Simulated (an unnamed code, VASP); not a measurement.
SrVO3 in VASP and in the unnamed code

```
CELL_PARAMETERS angstrom
3.84090 0.00000 0.00000
0.00000 3.84090 0.00000
0.00000 0.00000 3.84090
ATOMIC_POSITIONS crystal
Sr 0.50000 0.50000 0.50000
V 0.00000 0.00000 0.00000
O 0.00000 0.00000 0.50000
O 0.00000 0.50000 0.00000
O 0.50000 0.00000 0.00000
```

Alike in both runs: task relaxation of cell and atoms; functional PBEsol; k mesh 7 × 7 × 7; occupations fermi-dirac, width 0.05 eV; collinear spin; Hubbard terms V d U = 4.5 eV.

```csv
,VASP,unnamed code
version,VASP 6.6.1,unnamed code
potentials or method,"VASP PAW PBE potentials, release 64 (Sr_sv, V_sv, O)",unnamed-code PAW
plane-wave cutoff (eV),600,420
valence electrons in the cell,41,41
```

VASP gave:

| Quantity | Value |
| --- | --- |
| gap on the k mesh at the Fermi level, each at its own relaxed structure (eV) | none |
| net moment per atom (μB) | 0.20 |
| size of the moment on the site where the two differ most (μB) | 1.16 |
| relaxed volume (Å³/atom) | 11.48 |
| relaxed length of the cell vector where the two differ most in proportion (Å) | 3.857 |

**Question.** Estimate the unnamed code's values.

**Answer.** gap on the k mesh at the Fermi level, each at its own relaxed structure (eV): none; net moment per atom (μB): 0.20; size of the moment on the site where the two differ most (μB): 0.84; relaxed volume (Å³/atom): 11.41; relaxed length of the cell vector where the two differ most in proportion (Å): 3.850.

VASP's potentials were made for PBE, not for PBEsol. Site moments also hang on the region over which each program counts them. The programs project onto different local orbitals, so the same U acts differently, and such runs can settle in different states. A gap of «none» marks a metal or a gap that the smearing closes.

Noted on the unnamed code's run: the magnetic or orbital state may not be the lowest; the plane-wave basis is chosen anew once the cell has moved, so the energies of steps on either side of that aren't comparable.

Run times:

- unnamed code: 213 s of wall time on 2 threads of an Arm Neoverse V2, started by `dft run input.yaml --threads 2 --pin off --max-ram 5120MiB --backend cpu --events-out ev --progress --plain --runs-dir out`.

Each time is that of a single run on a host shared with other jobs, which can slow it. The unnamed code's time covers its whole relaxation, of 11 steps. The unnamed code was a development build.
